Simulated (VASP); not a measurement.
# SiO2 (Cc) in VASP: further runs

Runs on SiO2. Level: PBE. Tasks: single point, relaxation of cell and atoms.

All numbers are computed with VASP 6.6.1; they aren't measurements. Logs are shortened: lines on timing, memory, paths and dates and some standing lists are left out, and cuts for length are marked.

## (1) The cell of the first run

The structure is monoclinic, space group Cc (No. 9). Conventional cell: a = 8.741 Å, b = 5.147 Å, c = 8.838 Å, α = 90.00°, β = 108.98°, γ = 90.00°. Within 2.2 Å of Si (site symmetry 1) lie 4 O at 1.62 to 1.63 Å. Within 2.2 Å of Si (site symmetry 1) lie 4 O at 1.62 to 1.63 Å. Within 2.2 Å of O (site symmetry 1) lie 2 Si at 1.62 Å. Within 2.2 Å of O (site symmetry 1) lie 2 Si at 1.62 to 1.63 Å. O (site symmetry 1) has 2 Si at 1.62 Å within 2.2 Å. O (site symmetry 1) has 2 Si at 1.63 Å within 2.2 Å.

## (2) Single point, PBE

File INCAR:

```
PREC = Accurate
ENCUT = 600
EDIFF = 1E-6
ISMEAR = 0
SIGMA = 0.1
LREAL = F
LASPH = T
NELM = 120
ALGO = Normal
ISIF = 2
LWAVE = F
LCHARG = F
GGA = PE
NBANDS = 44
GGA_COMPAT = F
```

File KPOINTS:

```
Automatic mesh
0
Gamma
  4 4 2
```

File POSCAR:

```
SiO2
1.0
    4.3705680285     -2.5737406096      0.0016241793
    4.3705680285      2.5737406096      0.0016241793
   -2.8783809218      0.0000000000      8.3565704228
Si O
4 8
Direct
    0.6484358233      0.1015878303      0.3758797820
    0.1015878303      0.6484358233      0.8758797820
    0.2680791679      0.7311138048      0.2506862643
    0.7311138048      0.2680791679      0.7506862643
    0.5014216647      0.3823011232      0.2777017965
    0.8269514916      0.9455250554      0.8020507557
    0.2202562361      0.7482174839      0.0635750141
    0.7482174839      0.2202562361      0.5635750141
    0.4053262683      0.9686747018      0.3593058403
    0.9686747018      0.4053262683      0.8593058403
    0.9455250554      0.8269514916      0.3020507557
    0.3823011232      0.5014216647      0.7777017965
```

Potentials or basis: VASP PAW PBE potentials, release 64 (Si, O).

Run with:

```bash
$ cat potpaw_PBE.64/Si/POTCAR potpaw_PBE.64/O/POTCAR > POTCAR
$ mpirun -np 1 vasp_std > vasp.out
```

OUTCAR:

```text
PREC = Accurate
   ENCUT = 600
   EDIFF = 1E-6
   ISMEAR = 0
   LREAL = F
   LASPH = T
   NELM = 120
   ISIF = 2
   GGA = PE

 ion  position               nearest neighbor table
   1  0.648  0.102  0.376-   8 1.62   5 1.62  11 1.63   9 1.63   3 3.10   3 3.11   4 3.14
   2  0.102  0.648  0.876-   7 1.62  12 1.62   6 1.63  10 1.63   4 3.10   4 3.11   3 3.14
   3  0.268  0.731  0.251-   5 1.62   7 1.62  11 1.62   9 1.63   1 3.10   1 3.11   2 3.14
   4  0.731  0.268  0.751-  12 1.62   8 1.62   6 1.62  10 1.63   2 3.10   2 3.11   1 3.14
   5  0.501  0.382  0.278-   3 1.62   1 1.62
   6  0.827  0.946  0.802-   4 1.62   2 1.63
   7  0.220  0.748  0.064-   2 1.62   3 1.62
   8  0.748  0.220  0.564-   1 1.62   4 1.62
   9  0.405  0.969  0.359-   1 1.63   3 1.63
  10  0.969  0.405  0.859-   2 1.63   4 1.63
  11  0.946  0.827  0.302-   3 1.62   1 1.63
  12  0.382  0.501  0.778-   4 1.62   2 1.62

  LATTYP: Found a base centered monoclinic cell.
 ALAT       =     8.7411366606
 B/A-ratio  =     0.5888800758
 C/A-ratio  =     1.0111272847
 COS(beta)  =    -0.3253161995

  Lattice vectors:

 A1 = (   4.3705680285,  -2.5737406096,   0.0016241793)
 A2 = (   4.3705680285,   2.5737406096,   0.0016241793)
 A3 = (  -2.8783809218,   0.0000000000,   8.3565704228)

Analysis of symmetry for initial positions (statically):
=====================================================================
 Subroutine PRICEL returns:
 Original cell was already a primitive cell.

 Routine SETGRP: Setting up the symmetry group for a
 base centered monoclinic supercell.

 Subroutine GETGRP returns: Found  2 space group operations
 (whereof  1 operations were pure point group operations)
 out of a pool of  4 trial point group operations.

The static configuration has the point symmetry C_1 .
 The point group associated with its full space group is C_1h.

Analysis of symmetry for dynamics (positions and initial velocities):
=====================================================================
 Subroutine PRICEL returns:
 Original cell was already a primitive cell.

 Routine SETGRP: Setting up the symmetry group for a
 base centered monoclinic supercell.

 Subroutine GETGRP returns: Found  2 space group operations
 (whereof  1 operations were pure point group operations)
 out of a pool of  4 trial point group operations.

The dynamic configuration has the point symmetry C_1 .
 The point group associated with its full space group is C_1h.

 Subroutine INISYM returns: Found  2 space group operations
 (whereof  1 operations are pure point group operations),
 and found     1 'primitive' translations

----------------------------------------------------------------------------------------

                                     Primitive cell

  volume of cell :     188.0253

  direct lattice vectors                    reciprocal lattice vectors
     4.370568029 -2.573740610  0.001624179     0.114386964 -0.194269771  0.039400045
     4.370568029  2.573740610  0.001624179     0.114386964  0.194269771  0.039400045
    -2.878380922  0.000000000  8.356570423    -0.000044464  0.000000000  0.119651001

  length of vectors
     5.072081255  5.072081255  8.838401776     0.228861279  0.228861279  0.119651009

  position of ions in fractional coordinates (direct lattice)
     0.648435823  0.101587830  0.375879782
     0.101587830  0.648435823  0.875879782
     0.268079168  0.731113805  0.250686264
     0.731113805  0.268079168  0.750686264
     0.501421665  0.382301123  0.277701796
     0.826951492  0.945525055  0.802050756
     0.220256236  0.748217484  0.063575014
     0.748217484  0.220256236  0.563575014
     0.405326268  0.968674702  0.359305840
     0.968674702  0.405326268  0.859305840
     0.945525055  0.826951492  0.302050756
     0.382301123  0.501421665  0.777701796

  ion indices of the primitive-cell ions
   primitive index   ion index
                 1           1
                 2           2
                 3           3
                 4           4
                 5           5
                 6           6
                 7           7
                 8           8
                 9           9
                10          10
                11          11
                12          12

----------------------------------------------------------------------------------------

 KPOINTS: Automatic mesh

Automatic generation of k-mesh.
 Grid dimensions read from file:
 generate k-points for:    4    4    2

 Generating k-lattice:

  Cartesian coordinates                     Fractional coordinates (reciprocal lattice)
     0.028596741 -0.048567443  0.009850011     0.250000000  0.000000000  0.000000000
     0.028596741  0.048567443  0.009850011     0.000000000  0.250000000  0.000000000
    -0.000022232  0.000000000  0.059825500    -0.000000000 -0.000000000  0.500000000

  Length of vectors
     0.057215320  0.057215320  0.059825505

  Shift w.r.t. Gamma in fractional coordinates (k-lattice)
[... 40 lines left out ...]
   NELM   =    120;   NELMIN=  2; NELMDL= -5     # of ELM steps
   EDIFF  = 0.1E-05   stopping-criterion for ELM
   LREAL  =      F    real-space projection
   EDIFFG = 0.1E-04   stopping-criterion for IOM
   NSW    =      0    number of steps for IOM
   IBRION =     -1    ionic relax: 0-MD 1-quasi-New 2-CG
   NFREE  =      0    steps in history (QN), initial steepest desc. (CG)
   ISIF   =      2    stress and relaxation
   ISYM   =      2    0-nonsym 1-usesym 2-fastsym
   POTIM  = 0.5000    time-step for ionic-motion
   TEBEG  =    0.0;   TEEND  =   0.0 temperature during run
   PSTRESS=    0.0 pullay stress
   NELECT =      64.0000    total number of electrons
   NUPDOWN=      -1.0000    fix difference up-down
   EMIN   =  10.00;   EMAX   =-10.00  energy-range for DOS
   EFERMI =   0.00;   METHOD = LEGACY
   ISMEAR =     0;   SIGMA  =   0.10  broadening in eV -4-tet -1-fermi 0-gaus
   EFERMI_NEDOS =   21; number of points for ismear=-14 and -15
   IALGO  =     38    algorithm
   IMIX   =      4    mixing-type and parameters
     AMIX     =   0.40;   BMIX     =  1.00
     AMIX_MAG =   1.60;   BMIX_MAG =  1.00
  volume/ion in A,a.u.               =      15.67       105.74
  Fermi-wavevector in a.u.,A,eV,Ry     =   1.143043  2.160039 17.776667  1.306548
  Thomas-Fermi vector in A             =   2.279740
   LORBIT       =      0    0 simple, 1 ext, 2 COOP (PROOUT), +10 PAW based schemes
   GGA     = PE    functional components
   LHFCALC =     F    Hartree Fock is set to
   AEXX    =    0.0000 exact exchange contribution
   IVDW    =     0    specifies the selected vdW correction
   LEPSILON=     F    determine dielectric tensor
   LRPA    =     F    only Hartree local field effects (RPA)
 non-spin polarized calculation
 Gauss-broadening in eV      SIGMA  =   0.10
  energy-cutoff  :      600.00
  volume of cell :      188.03
 maximum number of plane-waves:      6302
 NGX is ok and might be reduce to    42
   NGX = 21   NGY = 21   NGZ = 35

 number of electron      64.0000004 magnetization

 Free energy of the ion-electron system (eV)
  ---------------------------------------------------
  ext. energy  EPLUGINS =         0.00000000
  ---------------------------------------------------
  free energy    TOTEN  =       -95.00357434 eV

  energy without entropy =      -95.00357434  energy(sigma->0) =      -95.00357434

 E-fermi :  -0.0898     XC(G=0):  -7.9553

 val. band max:       -0.5197669467   @ k =   0.5000   0.5000   0.0000
 cond. band min:       5.0382629550   @ k =   0.0000   0.0000   0.0000
 fundamental gap:      5.5580299017
 Fermi energy:        -0.0897634638

 k-point     1 :       0.0000    0.0000    0.0000
  band No.  band energies     occupation
      1     -19.7934      2.00000
      2     -19.3765      2.00000
      3     -18.4191      2.00000
      4     -17.8116      2.00000
      5     -17.8052      2.00000
      6     -17.7964      2.00000
[... 36 lines left out ...]
     43      10.5223      0.00000
     44      10.7582      0.00000
[... 570 lines left out ...]
      4     -18.5705      2.00000
      5     -17.8153      2.00000
      6     -17.8153      2.00000
[... 36 lines left out ...]
     43      10.5473      0.00000
     44      10.5473      0.00000

------------------------ aborting loop because EDIFF is reached ----------------------------------------

  FORCE on cell =-STRESS in cart. coord.  units (eV):
  Direction    XX          YY          ZZ          XY          YZ          ZX
  --------------------------------------------------------------------------------------
  -------------------------------------------------------------------------------------
  Total       -0.0695269     -0.0240482     -0.0546578      0.0000000      0.0000000      0.0154364
  in kB       -0.5924441     -0.2049163     -0.4657430      0.0000000      0.0000000      0.1315345
  external PRESSURE =      -0.4210345 kB  Pullay stress =       0.0000000 kB

 VOLUME and BASIS-vectors are now :
 -----------------------------------------------------------------------------
  energy-cutoff  :      600.00
  volume of cell :      188.03
      direct lattice vectors                 reciprocal lattice vectors
     4.370568029 -2.573740610  0.001624179     0.114386964 -0.194269771  0.039400045
     4.370568029  2.573740610  0.001624179     0.114386964  0.194269771  0.039400045
    -2.878380922  0.000000000  8.356570423    -0.000044464  0.000000000  0.119651001

 POSITION                                       TOTAL-FORCE (eV/Angst)
 -----------------------------------------------------------------------------------
      2.19610     -1.40744      3.14228         0.002040     -0.000389      0.002234
      0.75691      1.40744      7.32057         0.002040      0.000389      0.002234
      3.64547      1.19173      2.09650         0.000498     -0.009358     -0.002569
      2.20628     -1.19173      6.27479         0.000498      0.009358     -0.002569
      3.06304     -0.30659      2.32207         0.000570      0.000498     -0.000521
      5.43812      0.30518      6.70527        -0.001975      0.002235      0.001292
      4.04979      1.35884      0.53284        -0.000728      0.001440     -0.001001
      2.61060     -1.35884      4.71113        -0.000728     -0.001440     -0.001001
      4.97095      1.44991      3.00480        -0.000407     -0.000542      0.000566
      3.53176     -1.44991      7.18308        -0.000407      0.000542      0.000566
      6.87731     -0.30518      2.52699        -0.001975     -0.002235      0.001292
      1.62385      0.30659      6.50036         0.000570     -0.000498     -0.000521
 -----------------------------------------------------------------------------------
    total drift:                                0.001397      0.000000      0.000141

  FREE ENERGIE OF THE ION-ELECTRON SYSTEM (eV)
  ---------------------------------------------------
  free  energy   TOTEN  =       -95.0035743357 eV

  energy  without entropy=      -95.0035743356  energy(sigma->0) =      -95.00357434
```

Run time: 2.7 min. Hardware: 1 thread of Intel Xeon Platinum 8259CL at 2.50GHz (Skylake/Cascade Lake), shared host; peak memory 0.38 GiB.

What came out:

```
Free energy            : -95.0036 eV
Pressure               : 0.0 GPa
Largest force          : 0.010 eV/Å
Band gap on the k mesh : 5.56 eV, indirect (least direct gap 5.60 eV)
```

Forces on the atoms (eV/Å):
```
Si   0.002  0.000  0.002
Si   0.002  0.000  0.002
Si   0.000 -0.009 -0.003
Si   0.000  0.009 -0.003
O    0.001  0.000 -0.001
O   -0.002  0.002  0.001
O   -0.001  0.001 -0.001
O   -0.001 -0.001 -0.001
O    0.000 -0.001  0.001
O    0.000  0.001  0.001
O   -0.002 -0.002  0.001
O    0.001  0.000 -0.001
```

Levels at points of the mesh, in eV from the valence-band top:
```tsv
k point	band 30	band 31	band 32	band 33	band 34	band 35
(0.00, 0.00, 0.00)	-0.37	-0.15	-0.04	5.56	7.73	8.62
(0.50, 0.00, 0.00)	-0.65	-0.50	-0.33	7.97	8.08	9.14
(0.50, 0.50, 0.00)	-0.55	-0.54	0.00	7.75	8.68	8.71
(0.00, 0.00, 0.50)	-0.44	-0.23	-0.23	6.40	6.40	8.96
(0.50, 0.00, 0.50)	-0.57	-0.50	-0.30	7.73	8.58	8.63
(0.50, 0.50, 0.50)	-0.81	-0.30	-0.30	8.04	8.04	9.14
```

A k mesh can miss the band edges.

## (3) Single point, PBE

This run uses another cell than the first one, of 15.89 Å³/atom, 1.014 times its volume.

File INCAR:

```
SYSTEM = SiO2
  PREC = Accurate
  ENCUT = 600
  EDIFF = 1E-6
  ISMEAR = 0
  SIGMA = 0.1
  LREAL = .False.
  LASPH = .True.
  NELM = 120
  ALGO = Normal
  ISIF = 2
  LWAVE = .False.
  LCHARG = .False.
  GGA = PE
  NBANDS = 44
  GGA_COMPAT = .False.
```

File KPOINTS:

```
Automatic mesh
0
Gamma
  4 4 2
  0 0 0
```

File POSCAR:

```
SiO2
1.0
    4.3960464337     -2.5850988147      0.0000000000
    4.3960464337      2.5850988147      0.0000000000
   -2.8982775963      0.0000000000      8.3877528419
Si O
4 8
Direct
    0.6460417684      0.1026384930      0.3751757494
    0.1026384930      0.6460417684      0.8751757494
    0.2668430828      0.7315380190      0.2498907944
    0.7315380190      0.2668430828      0.7498907944
    0.4958153364      0.3865016469      0.2806898532
    0.8330485069      0.9487171716      0.8045645466
    0.2239862754      0.7398871362      0.0625105728
    0.7398871362      0.2239862754      0.5625105728
    0.4057793962      0.9670938185      0.3563679365
    0.9670938185      0.4057793962      0.8563679365
    0.9487171716      0.8330485069      0.3045645466
    0.3865016469      0.4958153364      0.7806898532
```

Potentials or basis: VASP PAW PBE potentials, release 64 (Si, O).

Run with:

```bash
$ cat potpaw_PBE.64/Si/POTCAR potpaw_PBE.64/O/POTCAR > POTCAR
$ mpirun -np 1 vasp_std > vasp.out
```

Wall time 3 min (1 thread of Intel Xeon Platinum 8259CL at 2.50GHz (Skylake/Cascade Lake), shared host); peak memory 0.38 GiB.

It converged, with:

| Item | Value |
| --- | --- |
| Free energy | -94.9922 eV |
| Pressure | -0.3 GPa |
| Largest force | 0.436 eV/Å |
| Band gap on the k mesh | 5.53 eV, indirect (least direct gap 5.56 eV) |

Forces on the atoms (eV/Å):
```
Si   0.028 -0.065  0.002
Si   0.028  0.065  0.002
Si   0.123 -0.113 -0.001
Si   0.123  0.113 -0.001
O    0.000 -0.123 -0.118
O   -0.223 -0.375 -0.015
O   -0.083  0.099  0.151
O   -0.083 -0.099  0.151
O    0.156 -0.078 -0.019
O    0.156  0.078 -0.019
O   -0.223  0.375 -0.015
O    0.000  0.123 -0.118
```

Stress tensor (GPa, compression positive):
```
-0.20  0.00  0.10
 0.00 -0.46  0.00
 0.10  0.00 -0.27
```

Levels at points of the mesh, in eV from the valence-band top:
```tsv
k point	band 30	band 31	band 32	band 33	band 34	band 35
(0.00, 0.00, 0.00)	-0.33	-0.13	-0.03	5.53	7.69	8.54
(0.50, 0.00, 0.00)	-0.67	-0.48	-0.32	7.92	8.03	9.06
(0.50, 0.50, 0.00)	-0.57	-0.56	0.00	7.69	8.60	8.62
(0.00, 0.00, 0.50)	-0.43	-0.22	-0.22	6.36	6.36	8.93
(0.50, 0.00, 0.50)	-0.56	-0.51	-0.27	7.68	8.51	8.56
(0.50, 0.50, 0.50)	-0.82	-0.31	-0.31	7.98	7.98	9.08
```

A k mesh can miss the band edges. A hybrid or GW would open this gap; PBE tends to underestimate it.

## (4) Relaxation of cell and atoms, PBE

This run uses another cell than the first one, of 15.89 Å³/atom, 1.014 times its volume.

File INCAR:

```
SYSTEM = SiO2
PREC = Accurate
ENCUT = 600
EDIFF = 1E-7
ISMEAR = 0
SIGMA = 0.1
LREAL = .FALSE.
LASPH = .TRUE.
NELM = 120
ALGO = Normal
ISIF = 3
LWAVE = .FALSE.
LCHARG = .FALSE.
GGA = PE
IBRION = 2
NSW = 90
EDIFFG = -0.04
GGA_COMPAT = .FALSE.
NELMIN = 4
```

File KPOINTS:

```
Automatic mesh
0
G
  4 4 2
  0 0 0
```

POSCAR is that of step 3.

Run with:

```bash
$ cat potpaw_PBE.64/Si/POTCAR potpaw_PBE.64/O/POTCAR > POTCAR
$ mpirun -np 1 vasp_std > vasp.out
```

It took 19 min on 1 thread of Intel Xeon Platinum 8259CL at 2.50GHz (Skylake/Cascade Lake), shared host; peak memory 0.4 GiB.

It converged, with:

```
Free energy                            : -95.0059 eV
Relaxed volume                         : 15.85 Å³/atom
Relaxed cell                           : a = 5.094 Å, b = 5.094 Å, c = 8.870 Å, α = 106.30°, β = 106.30°, γ = 60.90°
Space group after relaxing (to 0.05 Å) : Cc (No. 9)
Energy gained by relaxing              : 1.1 meV/atom
Ionic steps                            : 10
Pressure after relaxing                : -0.2 GPa
Largest force after relaxing           : 0.034 eV/Å
Band gap on the k mesh                 : 5.54 eV, indirect (least direct gap 5.58 eV)
```

Forces in eV/Å, atoms in the order of the input:
```
Si   0.011 -0.003 -0.017
Si   0.011  0.003 -0.017
Si  -0.011 -0.018 -0.013
Si  -0.011  0.018 -0.013
O    0.012  0.016  0.011
O   -0.003  0.024 -0.008
O    0.012  0.027  0.016
O    0.012 -0.027  0.016
O   -0.021  0.001  0.011
O   -0.021 -0.001  0.011
O   -0.003 -0.024 -0.008
O    0.012 -0.016  0.011
```

Step by step:
| step | energy change (eV) | largest force (eV/Å) | pressure (GPa) | volume (Å³) |
| --- | --- | --- | --- | --- |
| 1 | 0.0000 | 0.4363 | -0.31 | 190.64 |
| 2 | 0.0108 | 0.9916 | 0.42 | 189.79 |
| 3 | -0.0063 | 0.1704 | -0.05 | 190.32 |
| 4 | -0.0116 | 0.0892 | 0.20 | 189.96 |
| 5 | -0.0118 | 0.1031 | 0.26 | 189.87 |
| 6 | -0.0116 | 0.1658 | -0.23 | 190.34 |
| 7 | -0.0128 | 0.0659 | 0.03 | 190.09 |
| 8 | -0.0133 | 0.0425 | -0.17 | 190.25 |
| 9 | -0.0133 | 0.0447 | -0.21 | 190.29 |
| 10 | -0.0137 | 0.0338 | -0.18 | 190.20 |

Final structure:
```
CELL_PARAMETERS angstrom
4.39168 -2.58191 0.00203
4.39168 2.58191 0.00203
-2.89153 0.00000 8.38564
ATOMIC_POSITIONS crystal
Si 0.64691 0.10314 0.37596
Si 0.10314 0.64691 0.87596
Si 0.26747 0.73186 0.25079
Si 0.73186 0.26747 0.75079
O 0.49774 0.38459 0.27921
O 0.83347 0.94549 0.80303
O 0.22040 0.74271 0.06348
O 0.74271 0.22040 0.56348
O 0.40734 0.96678 0.35673
O 0.96678 0.40734 0.85673
O 0.94549 0.83347 0.30303
O 0.38459 0.49774 0.77921
```

Levels at points of the mesh, in eV from the valence-band top:
```tsv
k point	band 30	band 31	band 32	band 33	band 34	band 35
(0.00, 0.00, 0.00)	-0.34	-0.13	-0.04	5.54	7.70	8.56
(0.50, 0.00, 0.00)	-0.67	-0.48	-0.33	7.94	8.04	9.11
(0.50, 0.50, 0.00)	-0.56	-0.55	0.00	7.72	8.63	8.65
(0.00, 0.00, 0.50)	-0.43	-0.22	-0.22	6.37	6.37	8.94
(0.50, 0.00, 0.50)	-0.57	-0.51	-0.28	7.70	8.53	8.59
(0.50, 0.50, 0.50)	-0.82	-0.30	-0.30	8.00	8.00	9.10
```

## (5) Overview

| task | cell | gap on the mesh (eV) | pressure (GPa) | largest force (eV/Å) |
| --- | --- | --- | --- | --- |
| single point | a = 5.072, b = 5.072, c = 8.838 Å, angles 106.3, 106.3, 61.0°, 12 atoms | 5.56 | 0.0 | 0.01 |
| single point | a = 5.100, b = 5.100, c = 8.874 Å, angles 106.4, 106.4, 60.9°, 12 atoms | 5.53 | -0.3 | 0.44 |
| relaxation of cell and atoms | relaxed from a = 5.100, b = 5.100, c = 8.874 Å, angles 106.4, 106.4, 60.9°, 12 atoms | 5.54 | -0.2 | 0.03 |

Alike in all rows: level PBE; potentials or basis VASP PAW PBE potentials, release 64 (Si, O); no spin polarisation; k mesh 4 × 4 × 2; cutoff (eV) 600; smearing gaussian 0.1 eV.

Total energies depend on the potentials used, so only differences within one code and one set of settings carry meaning.
